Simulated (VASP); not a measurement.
The system is HPb2.

```
H Pb
1.0
     3.71089    0.00000    0.00000
     0.00000    3.71089    0.00000
     0.00000    0.00000   10.70141
H Pb
2 4
Cartesian
  0.0000 0.0000 0.0000
  1.8554 1.8554 5.3507
  0.0000 1.8554 1.3377
  0.0000 1.8554 6.6884
  1.8554 0.0000 4.0130
  1.8554 0.0000 9.3637
```

```yaml
Program: VASP 6.6.1
Task: relaxation of cell and atoms
Functional: PBE
Potentials_or_basis: VASP PAW PBE potentials, release 64 (H, Pb_d)
Cutoff: 600 eV
k_mesh: 10 × 10 × 4
Occupations: gaussian, width 0.1 eV
Spin: no spin polarisation
```

At the start: pressure -0.5 GPa; volume 24.56 Å³/atom.

Q: Where does the relaxation end?

A: Over 11 steps the energy falls by 23.8 meV/atom and the volume is 23.68 Å³/atom (-3.6 %); space group P4_2/nmc (No. 137, to 0.1 Å) before and after.

The path:
```csv
step,energy change (eV),largest force (eV/Å),pressure (GPa),volume (Å³)
1,0.0000,0.4357,-0.47,147.37
2,-0.0390,0.3849,-0.27,145.82
3,-0.1056,0.1742,0.53,141.52
4,-0.1113,0.0790,0.99,139.69
5,-0.1311,0.0363,-0.17,143.42
6,-0.1311,0.0327,-0.15,143.35
7,-0.1368,0.0268,-0.14,143.06
8,-0.1425,0.0195,-0.04,142.39
9,-0.1425,0.0190,-0.02,142.34
10,-0.1425,0.0190,-0.02,142.29
11,-0.1427,0.0078,0.01,142.11
```

Final structure:
```xyz
6
Lattice="3.5821 0.0000 0.0000 0.0000 3.5821 0.0000 0.0000 0.0000 11.0748" Properties=species:S:1:pos:R:3 pbc="T T T"
H     0.0000    3.5821    0.0000
H     1.7911    1.7911    5.5374
Pb    0.0000    1.7911    1.5266
Pb    0.0000    1.7911    7.0640
Pb    1.7911    0.0000    4.0108
Pb    1.7911    0.0000    9.5482
```

Timing: the PBE cell relaxation behind this (6 atoms in its input) took 69 min of wall time on one MPI rank of Intel Xeon 8259CL. Command: `mpirun -np 1 vasp_std > vasp.out`. The host was shared with other jobs.
